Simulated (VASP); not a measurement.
A run of VASP 6.6.1 is set up as follows.

Contents of INCAR:

```
ALGO = Normal ; EDIFF = 1E-6
ENCUT = 600 ; GGA = CA
GGA_COMPAT = F ; ISIF = 2
ISMEAR = 0 ; LASPH = T
LCHARG = T ; LELF = T
LREAL = F ; LVHAR = T
LWAVE = F ; NBANDS = 33
NELM = 120 ; PREC = Accurate
SIGMA = 0.05
```

The input KPOINTS:

```
k-points
0
Gamma
  10 10 10
```

File POSCAR:

```
ZrO2
1.0
   -2.0125620663      2.0125620663      5.1478175501
    2.0125620663     -2.0125620663      5.1478175501
    2.0125620663      2.0125620663     -5.1478175501
Zr O
2 4
Direct
    0.0000000000      0.0000000000      0.0000000000
    0.7500000000      0.2500000000      0.5000000000
    0.7986281241      0.7986281241      0.0000000000
    0.2013718759      0.2013718759      0.0000000000
    0.9513718759      0.4513718759      0.5000000000
    0.5486281241      0.0486281241      0.5000000000
```

Potentials or basis: VASP PAW LDA potentials, release 64 (Zr_sv, O).

Launch:

```bash
$ cat potpaw_LDA.64/Zr_sv/POTCAR potpaw_LDA.64/O/POTCAR > POTCAR
$ mpirun -np 1 vasp_std > vasp.out
```

**Question.** Predict the pressure.

**Answer.** 1.4 GPa.

**Question.** Predict the band gap on the k mesh.

**Answer.** 3.70 eV (least direct gap 3.94 eV).

**Question.** What does it give for the largest force?

**Answer.** 0.655 eV/Å.

Stress tensor (GPa, compression positive):
```
-2.38  0.00  0.00
 0.00 -2.38  0.00
 0.00  0.00  8.90
```

Caveat: the stress differs along the axes, from -2 to 9 GPa. A k mesh can miss the band edges.

The LDA single point behind this (6 atoms in its input) took 15 min of wall time on one MPI rank of virtual AMD Turin. The host was shared with other jobs.
